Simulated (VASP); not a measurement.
Input of a VASP 6.6.1 run:

File INCAR:

```
PREC     = Accurate       # precision mode
ENCUT    = 520            # plane-wave cutoff, eV
EDIFF    = 1E-6           # SCF threshold, eV
ISMEAR   = 0              # smearing method
SIGMA    = 0.05           # smearing width, eV
LREAL    = Auto         
LASPH    = T              # aspherical terms in the spheres
NELM     = 150            # most SCF steps
ALGO     = Normal         # electronic algorithm
ISIF     = 2              # what is computed and relaxed
LWAVE    = F              # write WAVECAR
LCHARG   = T              # write CHGCAR
ISPIN    = 2              # spin polarisation
MAGMOM   = 3 0 0 0 0 0 0 0 0 0 0 0 0 0 0 0 # initial moments
LORBIT   = 11             # projections on sites
LMAXMIX  = 4              # l up to which the mixer works
LDAU     = T              # DFT+U
LDAUTYPE = 2            
LDAUL    = 2 -1 -1        # shell
LDAUU    = 3 0 0          # U, eV
LDAUJ    = 0 0 0        
LDAUPRINT= 1            
GGA      = PS             # functional
LVHAR    = T            
NBANDS   = 98             # bands
KPAR     = 8
```

File KPOINTS:

```
Automatic mesh
0
Gamma
  3 3 3
```

The input POSCAR:

```
VPb7S8
1.0
    0.0000000000      5.9237000000      5.9237000000
    5.9237000000      0.0000000000      5.9237000000
    5.9237000000      5.9237000000      0.0000000000
V Pb S
1 7 8
Direct
   -0.0030348294     -0.0044378137      0.0135677193
    0.0012227995     -0.0002931452      0.4936516314
   -0.0036073906      0.4996746830      0.0058466080
    0.0012447007      0.5069807331      0.4937475772
    0.5011988274     -0.0050920641      0.0058239774
    0.5083761659     -0.0002445643      0.4938560123
    0.5012620877      0.4997271654      0.0056566019
    0.4862454379      0.4847348863      0.5458721884
    0.2533912605      0.2518955699      0.2443683544
    0.2462374159      0.2448618813      0.7587863733
    0.2239957336      0.7764776693      0.2244845201
    0.2463589689      0.7512400210      0.7588637268
    0.7778592895      0.2226016195      0.2245365028
    0.7527208197      0.2449610555      0.7588235539
    0.7776755666      0.7764065323      0.2245367295
    0.7542534386      0.7527590257      0.7418141541
```

Potentials or basis: VASP PAW PBE potentials, release 64 (V_sv, Pb_d, S).

Run with:

```sh
$ cat potpaw_PBE.64/V_sv/POTCAR potpaw_PBE.64/Pb_d/POTCAR potpaw_PBE.64/S/POTCAR > POTCAR
$ mpirun -np 8 vasp_std > vasp.out
```

(1) What does it give for the site moments?

(2) Estimate the net moment.

(3) Predict the band gap on the k mesh.

## Answers

(1) V +2.69; Pb +0.01, -0.01 (each value once); S -0.00, -0.01, -0.02 (each value once) μB.

(2) 3.00 μB per cell.

(3) 0.11 eV.

Caveat: spin-orbit coupling is left out, which moves the levels of the heavy elements.

The PBEsol+U single point behind this (16 atoms in its input) needed 13 min of wall time on 8 MPI ranks of Intel Xeon Platinum 8375C (Ice Lake). The host was shared with other jobs, which can slow a run.
